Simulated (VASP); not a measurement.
# Ca (Cmcm) in VASP: further runs

Ca is run at these levels: PBEsol+D4; tasks: single point, relaxation of cell and atoms.

All numbers are computed with VASP 6.6.1; they aren't measurements. Logs are shortened: lines on timing, memory, paths and dates and some standing lists are left out, and cuts for length are marked.

## (1) The cell of the first run

The typed cell holds 2 atoms: a = 4.008 Å, b = 4.008 Å, c = 6.577 Å, α = 90.00°, β = 90.00°, γ = 120.00°.

This isn't the form of Ca at room conditions, which is fcc.

## (2) Single point, PBEsol+D4

INCAR

```
SYSTEM = Ca
PREC = Accurate ; ENCUT = 500
EDIFF = 1E-6 ; ISMEAR = 0
SIGMA = 0.1 ; LREAL = .False.
LASPH = .True. ; NELM = 120
ALGO = Normal ; ISIF = 2
LWAVE = .False. ; LCHARG = .False.
GGA = PS ; IVDW = 13
NBANDS = 17 ; GGA_COMPAT = .False.
```

KPOINTS

```
Automatic mesh
0
Gamma
  5 5 3
  0 0 0
```

POSCAR

```
Ca
1.0
    2.0039827652     -3.4710300142      0.0000000000
    2.0039827652      3.4710300142      0.0000000000
    0.0000000000      0.0000000000      6.5767361162
Ca
2
Direct
    0.8335168596      0.1664831404      0.2500000000
    0.1664831404      0.8335168596      0.7500000000
```

Potentials or basis: VASP PAW PBE potentials, release 64 (Ca_sv).

Run with:

```console
$ cat potpaw_PBE.64/Ca_sv/POTCAR > POTCAR
$ mpirun -np 1 vasp_std > vasp.out
```

OUTCAR:

```text
SYSTEM = Ca
   PREC = Accurate
   ENCUT = 500
   EDIFF = 1E-6
   ISMEAR = 0
   LREAL = .False.
   LASPH = .True.
   NELM = 120
   ISIF = 2
   GGA = PS
   IVDW = 13

 ion  position               nearest neighbor table
   1  0.834  0.166  0.250-
   2  0.166  0.834  0.750-

  LATTYP: Found a hexagonal cell.
 ALAT       =     4.0079915522
 C/A-ratio  =     1.6409056832

  Lattice vectors:

 A1 = (   2.0039827652,  -3.4710300142,   0.0000000000)
 A2 = (   2.0039827652,   3.4710300142,   0.0000000000)
 A3 = (   0.0000000000,   0.0000000000,   6.5767361162)

Analysis of symmetry for initial positions (statically):
=====================================================================
 Subroutine PRICEL returns:
 Original cell was already a primitive cell.

 Routine SETGRP: Setting up the symmetry group for a
 hexagonal supercell.

 Subroutine GETGRP returns: Found  8 space group operations
 (whereof  4 operations were pure point group operations)
 out of a pool of 24 trial point group operations.

The static configuration has the point symmetry C_2h.
 The point group associated with its full space group is D_2h.

Analysis of symmetry for dynamics (positions and initial velocities):
=====================================================================
 Subroutine PRICEL returns:
 Original cell was already a primitive cell.

 Routine SETGRP: Setting up the symmetry group for a
 hexagonal supercell.

 Subroutine GETGRP returns: Found  8 space group operations
 (whereof  4 operations were pure point group operations)
 out of a pool of 24 trial point group operations.

The dynamic configuration has the point symmetry C_2h.
 The point group associated with its full space group is D_2h.

 Subroutine INISYM returns: Found  8 space group operations
 (whereof  4 operations are pure point group operations),
 and found     1 'primitive' translations

----------------------------------------------------------------------------------------

                                     Primitive cell

  volume of cell :      91.4940

  direct lattice vectors                    reciprocal lattice vectors
     2.003982765 -3.471030014  0.000000000     0.249503144 -0.144049460  0.000000000
     2.003982765  3.471030014  0.000000000     0.249503144  0.144049460  0.000000000
     0.000000000  0.000000000  6.576736116     0.000000000  0.000000000  0.152051106

  length of vectors
     4.007991552  4.007991552  6.576736116     0.288100791  0.288100791  0.152051106

  position of ions in fractional coordinates (direct lattice)
     0.833516860  0.166483140  0.250000000
     0.166483140  0.833516860  0.750000000

  ion indices of the primitive-cell ions
   primitive index   ion index
                 1           1
                 2           2

----------------------------------------------------------------------------------------

 KPOINTS: Automatic mesh

Automatic generation of k-mesh.
 Grid dimensions read from file:
 generate k-points for:    5    5    3

 Generating k-lattice:

  Cartesian coordinates                     Fractional coordinates (reciprocal lattice)
     0.049900629 -0.028809892  0.000000000     0.200000000  0.000000000  0.000000000
     0.049900629  0.028809892  0.000000000     0.000000000  0.200000000  0.000000000
     0.000000000  0.000000000  0.050683702     0.000000000  0.000000000  0.333333333

  Length of vectors
     0.057620158  0.057620158  0.050683702

  Shift w.r.t. Gamma in fractional coordinates (k-lattice)
     0.000000000  0.000000000  0.000000000

 Subroutine IBZKPT returns following result:
 ===========================================

 Found     18 irreducible k-points:

 Following reciprocal coordinates:
            Coordinates               Weight
  0.000000  0.000000  0.000000      1.000000
  0.200000 -0.000000  0.000000      4.000000
 -0.200000  0.200000  0.000000      2.000000
  0.400000 -0.000000  0.000000      4.000000
 -0.400000  0.400000  0.000000      2.000000
  0.200000  0.200000  0.000000      2.000000
[... 10 lines left out ...]
  0.400000  0.200000  0.333333      8.000000
  0.400000  0.400000  0.333333      4.000000
   k-points           NKPTS =     18   k-points in BZ     NKDIM =     18   number of bands    NBANDS=     17
   number of dos      NEDOS =    301   number of ions     NIONS =      2
   total plane-waves  NPLWV =  43200
   dimension x,y,z NGX =    30 NGY =   30 NGZ =   48
   dimension x,y,z NGXF=    60 NGYF=   60 NGZF=   96
   ions per type =               2
   NGX,Y,Z   is equivalent  to a cutoff of  12.44, 12.44, 12.13 a.u.
   NGXF,Y,Z  is equivalent  to a cutoff of  24.89, 24.89, 24.27 a.u.
 SYSTEM =  Ca
   PREC   = accura    normal or accurate (medium, high low for compatibility)
   ISTART =      0    job   : 0-new  1-cont  2-samecut
   ICHARG =      2    charge: 1-file 2-atom 10-const
   ISPIN  =      1    spin polarized calculation?
   LNONCOLLINEAR =      F non collinear calculations
   LSORBIT =      F    spin-orbit coupling
   LASPH  =      T    aspherical Exc in radial PAW
   ENCUT  =  500.0 eV  36.75 Ry    6.06 a.u.   7.31  7.31 11.99*2*pi/ulx,y,z
   NELM   =    120;   NELMIN=  2; NELMDL= -5     # of ELM steps
   EDIFF  = 0.1E-05   stopping-criterion for ELM
   LREAL  =      F    real-space projection
   EDIFFG = 0.1E-04   stopping-criterion for IOM
   NSW    =      0    number of steps for IOM
   IBRION =     -1    ionic relax: 0-MD 1-quasi-New 2-CG
   NFREE  =      0    steps in history (QN), initial steepest desc. (CG)
   ISIF   =      2    stress and relaxation
   ISYM   =      2    0-nonsym 1-usesym 2-fastsym
   POTIM  = 0.5000    time-step for ionic-motion
   TEBEG  =    0.0;   TEEND  =   0.0 temperature during run
   PSTRESS=    0.0 pullay stress
   NELECT =      20.0000    total number of electrons
   NUPDOWN=      -1.0000    fix difference up-down
   EMIN   =  10.00;   EMAX   =-10.00  energy-range for DOS
   EFERMI =   0.00;   METHOD = LEGACY
   ISMEAR =     0;   SIGMA  =   0.10  broadening in eV -4-tet -1-fermi 0-gaus
   EFERMI_NEDOS =   21; number of points for ismear=-14 and -15
   IALGO  =     38    algorithm
   IMIX   =      4    mixing-type and parameters
     AMIX     =   0.40;   BMIX     =  1.00
     AMIX_MAG =   1.60;   BMIX_MAG =  1.00
  volume/ion in A,a.u.               =      45.75       308.72
  Fermi-wavevector in a.u.,A,eV,Ry     =   0.986175  1.863600 13.232220  0.972541
  Thomas-Fermi vector in A             =   2.117536
   LORBIT       =      0    0 simple, 1 ext, 2 COOP (PROOUT), +10 PAW based schemes
   GGA     = PS    functional components
   LHFCALC =     F    Hartree Fock is set to
   AEXX    =    0.0000 exact exchange contribution
   IVDW    =    13    specifies the selected vdW correction
   LEPSILON=     F    determine dielectric tensor
   LRPA    =     F    only Hartree local field effects (RPA)
 non-spin polarized calculation
 Gauss-broadening in eV      SIGMA  =   0.10
  energy-cutoff  :      500.00
  volume of cell :       91.49
 maximum number of plane-waves:      2352
 NGX is ok and might be reduce to    30

 number of electron      20.0000010 magnetization

 Free energy of the ion-electron system (eV)
  ---------------------------------------------------
  ext. energy  EPLUGINS =         0.00000000
  ---------------------------------------------------
  free energy    TOTEN  =        -4.22209052 eV

  energy without entropy =       -4.21253727  energy(sigma->0) =       -4.21731390

 E-fermi :   1.6505     XC(G=0):  -7.5601

 val. band max:        1.6405133906   @ k =   0.4000  -0.0000   0.0000
 cond. band min:       1.7048370258   @ k =   0.2000   0.2000   0.0000
 fundamental gap:      0.0643236353
 Fermi energy:         1.6505262937

 k-point     1 :       0.0000    0.0000    0.0000
  band No.  band energies     occupation
      1     -40.4549      2.00000
      2     -40.4457      2.00000
      3     -21.5520      2.00000
      4     -21.4696      2.00000
      5     -21.4695      2.00000
      6     -21.4552      2.00000
[... 9 lines left out ...]
     16       4.0671      0.00000
     17       4.4375      0.00000

 k-point     2 :       0.2000   -0.0000    0.0000
  band No.  band energies     occupation
      1     -40.4519      2.00000
      2     -40.4442      2.00000
      3     -21.5397      2.00000
      4     -21.4971      2.00000
      5     -21.4834      2.00000
      6     -21.4781      2.00000
[... 9 lines left out ...]
     16       4.1860      0.00000
     17       4.2035      0.00000

 k-point     3 :      -0.2000    0.2000    0.0000
  band No.  band energies     occupation
      1     -40.4519      2.00000
      2     -40.4442      2.00000
      3     -21.5396      2.00000
      4     -21.4971      2.00000
      5     -21.4834      2.00000
      6     -21.4780      2.00000
[... 9 lines left out ...]
     16       4.1879      0.00000
     17       4.2038      0.00000

 k-point     4 :       0.4000   -0.0000    0.0000
  band No.  band energies     occupation
      1     -40.4465      2.00000
      2     -40.4425      2.00000
      3     -21.5423      2.00000
      4     -21.5275      2.00000
      5     -21.5137      2.00000
      6     -21.4913      2.00000
[... 9 lines left out ...]
     16       4.9605      0.00000
     17       5.1851      0.00000

 k-point     5 :      -0.4000    0.4000    0.0000
  band No.  band energies     occupation
      1     -40.4465      2.00000
      2     -40.4425      2.00000
      3     -21.5424      2.00000
      4     -21.5275      2.00000
      5     -21.5135      2.00000
      6     -21.4912      2.00000
[... 9 lines left out ...]
     16       4.9626      0.00000
     17       5.1901      0.00000

 k-point     6 :       0.2000    0.2000    0.0000
  band No.  band energies     occupation
      1     -40.4476      2.00000
      2     -40.4427      2.00000
      3     -21.5213      2.00000
      4     -21.5206      2.00000
      5     -21.5199      2.00000
      6     -21.4905      2.00000
[... 9 lines left out ...]
     16       4.5150      0.00000
     17       4.8628      0.00000

 k-point     7 :      -0.2000    0.4000    0.0000
  band No.  band energies     occupation
      1     -40.4476      2.00000
      2     -40.4427      2.00000
      3     -21.5213      2.00000
      4     -21.5207      2.00000
      5     -21.5198      2.00000
      6     -21.4904      2.00000
[... 9 lines left out ...]
     16       4.5141      0.00000
     17       4.8631      0.00000

 k-point     8 :       0.4000    0.2000    0.0000
  band No.  band energies     occupation
      1     -40.4443      2.00000
      2     -40.4424      2.00000
      3     -21.5413      2.00000
      4     -21.5262      2.00000
      5     -21.5085      2.00000
      6     -21.4999      2.00000
[... 9 lines left out ...]
     16       5.0091      0.00000
     17       5.2323      0.00000
[... 83 lines left out ...]
      1     -40.4455      2.00000
      2     -40.4435      2.00000
      3     -21.5494      2.00000
      4     -21.5400      2.00000
      5     -21.4915      2.00000
      6     -21.4857      2.00000
[... 9 lines left out ...]
     16       4.6879      0.00000
     17       5.0369      0.00000

 k-point    14 :      -0.4000    0.4000    0.3333
  band No.  band energies     occupation
      1     -40.4455      2.00000
      2     -40.4435      2.00000
      3     -21.5494      2.00000
      4     -21.5401      2.00000
      5     -21.4914      2.00000
      6     -21.4857      2.00000
[... 9 lines left out ...]
     16       4.6878      0.00000
     17       5.0473      0.00000

 k-point    15 :       0.2000    0.2000    0.3333
  band No.  band energies     occupation
      1     -40.4464      2.00000
      2     -40.4439      2.00000
      3     -21.5347      2.00000
      4     -21.5273      2.00000
      5     -21.4932      2.00000
      6     -21.4925      2.00000
[... 9 lines left out ...]
     16       4.4423      0.00000
     17       4.9294      0.00000

 k-point    16 :      -0.2000    0.4000    0.3333
  band No.  band energies     occupation
      1     -40.4464      2.00000
      2     -40.4439      2.00000
      3     -21.5347      2.00000
      4     -21.5274      2.00000
      5     -21.4931      2.00000
      6     -21.4924      2.00000
[... 9 lines left out ...]
     16       4.4411      0.00000
     17       5.0350      0.00000

 k-point    17 :       0.4000    0.2000    0.3333
  band No.  band energies     occupation
      1     -40.4438      2.00000
      2     -40.4429      2.00000
      3     -21.5459      2.00000
      4     -21.5389      2.00000
      5     -21.5099      2.00000
      6     -21.4976      2.00000
[... 9 lines left out ...]
     16       4.5903      0.00000
     17       5.1336      0.00000

 k-point    18 :       0.4000    0.4000    0.3333
  band No.  band energies     occupation
      1     -40.4438      2.00000
      2     -40.4429      2.00000
      3     -21.5459      2.00000
      4     -21.5390      2.00000
      5     -21.5098      2.00000
      6     -21.4975      2.00000
[... 9 lines left out ...]
     16       4.5901      0.00000
     17       5.1339      0.00000

------------------------ aborting loop because EDIFF is reached ----------------------------------------

  DFT-D4 for vdW energy calculation

  Edisp (eV):   -0.18387

  FORCE on cell =-STRESS in cart. coord.  units (eV):
  Direction    XX          YY          ZZ          XY          YZ          ZX
  --------------------------------------------------------------------------------------
  -------------------------------------------------------------------------------------
  Total      -1.12429    -1.11980    -1.14016     0.00000     0.00000     0.00000
  in kB     -19.68783   -19.60915   -19.96563     0.00000     0.00000     0.00000
  external pressure =      -19.75 kB  Pullay stress =        0.00 kB

 VOLUME and BASIS-vectors are now :
 -----------------------------------------------------------------------------
  energy-cutoff  :      500.00
  volume of cell :       91.49
      direct lattice vectors                 reciprocal lattice vectors
     2.003982765 -3.471030014  0.000000000     0.249503144 -0.144049460  0.000000000
     2.003982765  3.471030014  0.000000000     0.249503144  0.144049460  0.000000000
     0.000000000  0.000000000  6.576736116     0.000000000  0.000000000  0.152051106

 POSITION                                       TOTAL-FORCE (eV/Angst)
 -----------------------------------------------------------------------------------
      2.00398     -2.31529      1.64418         0.000000      0.000933      0.000000
      2.00398      2.31529      4.93255         0.000000     -0.000933     -0.000000
 -----------------------------------------------------------------------------------
    total drift:                                0.000000      0.000000     -0.000000

  FREE ENERGIE OF THE ION-ELECTRON SYSTEM (eV)
  ---------------------------------------------------
  free  energy   TOTEN  =        -4.4059627029 eV

  energy  without entropy=       -4.3964094588  energy(sigma->0) =       -4.40118608
```

It took 24 s on 1 thread of Intel Xeon (Emerald Rapids), shared host; peak memory 0.19 GiB.

Results:

```
Free energy                : -4.4060 eV
Pressure                   : -2.0 GPa
Band gap on the k mesh     : zero (bands 10 and 11 overlap by 0.34 eV)
Dispersion energy per atom : -0.092 eV
```

Caveat: the k points lie up to 0.36 Å⁻¹ apart; the PAW data sets were made with another functional, which shifts forces and pressure a little.

(Continued in part 2 of 2.)

The gap in the log of VASP goes by the Fermi energy; the results here count the filled bands.